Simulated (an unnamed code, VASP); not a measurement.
**Two plane-wave programs on ZnS**

```xyz
2
Lattice="2.6945 2.6945 0.0000 -2.6945 2.6945 0.0000 0.0000 2.6945 2.6945" Properties=species:S:1:pos:R:3 pbc="T T T"
Zn    1.3473    4.0418    1.3473
S     0.0000    0.0000    0.0000
```

Change from the starting cell: unstrained.

Alike in both runs: task single point; functional r2SCAN; k mesh 8 × 8 × 8; no spin polarisation.

```csv
,VASP,unnamed code
version,VASP 6.6.1,unnamed code
potentials or method,"VASP PAW PBE potentials, release 64 (Zn, S)","PAW with the unnamed code's default frozen-core files, scalar-relativistic"
plane-wave cutoff (eV),520,500
occupations,"gaussian, width 0.01 eV",fixed
valence electrons in the cell,18,18
```

The unnamed code gave:

* gap on the k mesh at the Fermi level (eV): 2.70
* pressure (GPa): 0.0

Problem. Estimate VASP's values.

Solution. gap on the k mesh at the Fermi level (eV): 2.71; pressure (GPa): 0.0.

VASP's potentials were made for PBE, not for r2SCAN.

Run times:

- unnamed code: 5.7 s of wall time on 1 thread of an Arm Neoverse V1, started by `dft run input.yaml --threads 1 --pin off --max-ram 3072MiB --backend cpu --events-out ev --progress --plain --runs-dir out`.

Each run was timed once on a host shared with other jobs, which can slow it. A run may also have computed things that aren't shown. The unnamed code was a development build. These times show the scale of the cost.
